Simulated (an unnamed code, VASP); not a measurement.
This is a calculation of SiTe for VASP 6.6.1.

File INCAR:

```
SYSTEM = SiTe
PREC = Accurate ; ENCUT = 520
EDIFF = 1E-6 ; ISMEAR = -1
SIGMA = 0.05 ; LREAL = .FALSE.
LASPH = .TRUE. ; NELM = 80
ALGO = Normal ; ISIF = 2
LWAVE = .FALSE. ; LCHARG = .FALSE.
GGA = PE ; NBANDS = 12
```

Contents of KPOINTS:

```
regular mesh
0
G
  8 8 6
  0 0 0
```

The input POSCAR:

```
SiTe
1.0
    3.7143358800      0.0000000000      0.0000000000
   -1.8571679400      3.2167092300      0.0000000000
    0.0000000000      0.0000000000      4.9763725600
Si Te
1 1
Direct
   -0.0079810000     -0.0077000000      0.5027130000
    0.0003310000     -0.0120580000      0.0024140000
```

Potentials or basis: VASP PAW PBE potentials, release 64 (Si, Te).

Run with:

```sh
$ cat potpaw_PBE.64/Si/POTCAR potpaw_PBE.64/Te/POTCAR > POTCAR
$ mpirun -np 1 vasp_std > vasp.out
```

Question: Set up the same calculation for the unnamed code. Potentials there: all-electron LAPW, scalar-relativistic.

Answer: As run (the cutoff follows the program's own potentials):

input.yaml

```yaml
crystal:
  lattice:
    - [3.71433588, 0.0, 0.0]
    - [-1.85716794, 3.21670923, 0.0]
    - [0.0, 0.0, 4.97637256]
  atoms:
    - { symbol: Si, position: [-0.007981, -0.0077, 0.502713] }
    - { symbol: Te, position: [0.000331, -0.012058, 0.002414] }
kpoints:
  mp_grid: { grid: [8, 8, 6] }
scf:
  occupations: { method: fermi_dirac, width: 0.05 }
hamiltonian:
  xc: pbe
  pseudopotentials: { kind: all_electron, lapw: { basis_error: 0.001 } }
output:
  forces: true
  stress: true
  eigenvalues: true
  populations: true
```

Potentials or basis: all-electron LAPW, scalar-relativistic.

Launch:

```sh
$ dft run input.yaml --threads 1 --pin off --max-ram 3072MiB --backend cpu --events-out ev --progress --plain --runs-dir out
```

Both were run:

|  | VASP | unnamed code | unnamed code less VASP |
| --- | --- | --- | --- |
| gap on the k mesh at the Fermi level (eV) | none | none | - |
| pressure (GPa) | 1.0 | 0.9 | -0.02 |
| traceless stress, the component that is largest in VASP (GPa) | 6.74 | 6.67 | -0.062 |
| rms of the force components (eV/Å) | 0.038 | 0.037 | -0.0003 |

Atom by atom the forces differ by 0.000 eV/Å (rms over components). A gap of «none» marks a metal or a gap that the smearing closes. The unnamed code ran all-electron here, and VASP with PAW potentials.

Spin-orbit coupling is off throughout.

Run times:

|  | VASP | unnamed code |
| --- | --- | --- |
| wall time | not given | 87 s |
| run on | 1 core | 1 thread |
| processor | Intel Xeon Platinum 8488C (Sapphire Rapids) | Intel Xeon at 2.7 GHz |
| launch command | `mpirun -np 1 vasp_std > vasp.out` | `dft run input.yaml --threads 1 --pin off --max-ram 3072MiB --backend cpu --events-out ev --progress --plain --runs-dir out` |

Each time is that of a single run on a host shared with other jobs, which can slow it. A run may also have computed things that aren't shown. The unnamed code was a development build. These times show the scale of the cost.
